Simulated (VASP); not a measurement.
# Bi2Te3 (R-3m) in VASP: settings compared, part 2 of 2

VASP 6.6.1.

## 3. Single point, BLYP+D4

This run uses another cell than the first one, of 34.55 Å³/atom.

The input, INCAR:

```
SYSTEM = Bi2Te3
AGGAC = 1.0 ; AGGAX = 1.0
ALDAC = 0.0 ; ALDAX = 1.0
ALGO = Normal ; EDIFF = 1E-7
ENCUT = 520 ; GGA = B5
ISIF = 2 ; ISMEAR = -1
IVDW = 13 ; LASPH = .True.
LCHARG = .False. ; LREAL = .False.
LWAVE = .False. ; NBANDS = 32
NELM = 80 ; PREC = Accurate
SIGMA = 0.05 ; VDW_A1 = 0.44488865
VDW_A2 = 4.0933009 ; VDW_S6 = 1.0
VDW_S8 = 2.34076671
```

The input, KPOINTS:

```
k-points
0
Gamma
  7 7 7
  0 0 0
```

The input, POSCAR:

```
Bi2Te3
1.0
    2.2075236021      1.2745143459     10.2329909245
   -2.2075236021      1.2745143459     10.2329909245
    0.0000000000     -2.5490286918     10.2329909245
Bi Te
2 3
Direct
    0.6000000000      0.6000000000      0.6000000000
    0.4000000000      0.4000000000      0.4000000000
    0.7905000000      0.7905000000      0.7905000000
    0.2095000000      0.2095000000      0.2095000000
    0.0000000000      0.0000000000      0.0000000000
```

Potentials or basis: VASP PAW PBE potentials, release 64 (Bi_d, Te).

The run is started by

```sh
$ cat potpaw_PBE.64/Bi_d/POTCAR potpaw_PBE.64/Te/POTCAR > POTCAR
$ mpirun -np 1 vasp_std > vasp.out
```

OUTCAR:

```text
SYSTEM = Bi2Te3
   EDIFF = 1E-7
   ENCUT = 520
   GGA = B5
   ISIF = 2
   ISMEAR = -1
   IVDW = 13
   LASPH = .True.
   LREAL = .False.
   NELM = 80
   PREC = Accurate

 ion  position               nearest neighbor table
   1  0.600  0.600  0.600-   4 3.09   4 3.09   4 3.09   5 3.27   5 3.27   5 3.27
   2  0.400  0.400  0.400-   3 3.09   3 3.09   3 3.09   5 3.27   5 3.27   5 3.27
   3  0.791  0.791  0.791-   2 3.09   2 3.09   2 3.09   4 3.66   4 3.66   4 3.66
[... 1049 lines left out ...]
  --------------------------------------------------------------------------------------
  -------------------------------------------------------------------------------------
  Total       0.36569     0.36569    -0.09068     0.00000     0.00000     0.00000
  in kB       3.39171     3.39171    -0.84103     0.00000     0.00000     0.00000
  external pressure =        1.98 kB  Pullay stress =        0.00 kB

 VOLUME and BASIS-vectors are now :
 -----------------------------------------------------------------------------
  energy-cutoff  :      520.00
  volume of cell :      172.74
      direct lattice vectors                 reciprocal lattice vectors
     2.207523602  1.274514346 10.232990924     0.226498145  0.130768765  0.032574380
    -2.207523602  1.274514346 10.232990924    -0.226498145  0.130768765  0.032574380
     0.000000000 -2.549028692 10.232990924     0.000000000 -0.261537529  0.032574380

 POSITION                                       TOTAL-FORCE (eV/Angst)
 -----------------------------------------------------------------------------------
      0.00000      0.00000     18.41938         0.000000     -0.000000     -0.077621
      0.00000      0.00000     12.27959         0.000000      0.000000      0.077621
      0.00000      0.00000     24.26754         0.000000     -0.000000     -0.056240
      0.00000      0.00000      6.43143         0.000000     -0.000000      0.056240
      0.00000      0.00000      0.00000         0.000000     -0.000000      0.000000
 -----------------------------------------------------------------------------------
    total drift:                               -0.000000     -0.000000     -0.000000

  FREE ENERGIE OF THE ION-ELECTRON SYSTEM (eV)
  ---------------------------------------------------
  free  energy   TOTEN  =       -19.6275886191 eV

  energy  without entropy=      -19.6274526335  energy(sigma->0) =      -19.62752063
```

OSZICAR:

```text
N       E                     dE             d eps       ncg     rms          rms(c)
DAV:   1     0.438988281454E+03    0.43899E+03   -0.21591E+04  2816   0.144E+03
DAV:   2     0.309286226218E+02   -0.40806E+03   -0.39178E+03  2944   0.375E+02
DAV:   3    -0.135933961045E+02   -0.44522E+02   -0.42356E+02  3624   0.137E+02
DAV:   4    -0.154442194999E+02   -0.18508E+01   -0.18442E+01  3040   0.301E+01
DAV:   5    -0.155383469986E+02   -0.94127E-01   -0.94122E-01  4152   0.672E+00    0.672E+00
DAV:   6    -0.150804658330E+02    0.45788E+00   -0.63925E-01  3776   0.662E+00    0.514E+00
DAV:   7    -0.150947200045E+02   -0.14254E-01   -0.27889E-01  3424   0.229E+00    0.191E+00
DAV:   8    -0.151016790834E+02   -0.69591E-02   -0.34671E-02  3112   0.844E-01    0.702E-01
DAV:   9    -0.151024911440E+02   -0.81206E-03   -0.20484E-03  3880   0.370E-01    0.282E-01
DAV:  10    -0.151029017515E+02   -0.41061E-03   -0.10794E-03  3072   0.168E-01    0.709E-02
DAV:  11    -0.151029644877E+02   -0.62736E-04   -0.82551E-05  3176   0.502E-02    0.351E-02
DAV:  12    -0.151029766945E+02   -0.12207E-04   -0.16906E-05  3512   0.212E-02    0.104E-02
DAV:  13    -0.151029800776E+02   -0.33831E-05   -0.34924E-06  3000   0.143E-02    0.451E-03
DAV:  14    -0.151029801347E+02   -0.57013E-07   -0.46765E-07  3064   0.410E-03
   1 F= -.19627589E+02 E0= -.19627521E+02  d E =-.135986E-03
```

stdout:

```text
POSCAR found type information on POSCAR BiTe
 POSCAR found :  2 types and       5 ions
 scaLAPACK will be used
 -----------------------------------------------------------------------------
|                                                                             |
|                                                                             |
|     You enforced a specific xc type in the INCAR file but a different       |
|     I HOPE YOU KNOW WHAT YOU ARE DOING!                                     |
|                                                                             |
 -----------------------------------------------------------------------------

 LDA part: xc-table for (Slater(with rela. corr.)+VWN5), standard interpolation
 POSCAR, INCAR and KPOINTS ok, starting setup
 FFT: planning ... GRIDC
 FFT: planning ... GRID_SOFT
 FFT: planning ... GRID
 WAVECAR not read
 entering main loop
```

Run time: 18 min. Hardware: 1 thread of Intel Xeon 6975P-C (Granite Rapids), shared host; peak memory 0.99 GiB.

What came out:

```yaml
Free_energy: -19.6276 eV
Pressure: 0.2 GPa
Largest_force: 0.078 eV/Å
Band_gap_on_the_k_mesh: 0.32 eV
Dispersion_energy_per_atom: -0.905 eV
```

Forces on the atoms (eV/Å):
```
Bi   0.000  0.000 -0.078
Bi   0.000  0.000  0.078
Te   0.000  0.000 -0.056
Te   0.000  0.000  0.056
Te   0.000  0.000  0.000
```

Stress tensor (GPa, compression positive):
```
 0.34  0.00  0.00
 0.00  0.34  0.00
 0.00  0.00 -0.08
```

Caveat: the PAW data sets were made with another functional, which shifts forces and pressure a little; spin-orbit coupling is left out, which moves the levels of the heavy elements.

## 4. Comparison with measurements

Step 2. Measured gap of Bi2Te3: 0.17 eV (quoted in “Vacancy and Antisite-Induced Ferromagnetism in Liquid-Phase Exfoliated Bi2Te3”, 2024, arxiv:2412.10539). This calculation gives 0.29 eV (+0.12 eV). Spin-orbit coupling on Bi, Te is left out. The value is that of revPBE+D3(BJ) on a finite k mesh, which can miss the band edges, without temperature or zero-point motion.

Step 3. A measured gap of Bi2Te3 is 0.17 eV (quoted in “Vacancy and Antisite-Induced Ferromagnetism in Liquid-Phase Exfoliated Bi2Te3”, 2024, arxiv:2412.10539); the calculated 0.32 eV misses it by +0.15 eV. Spin-orbit coupling on Bi, Te is left out. The value is that of BLYP+D4 on a finite k mesh, which can miss the band edges, without temperature or zero-point motion.
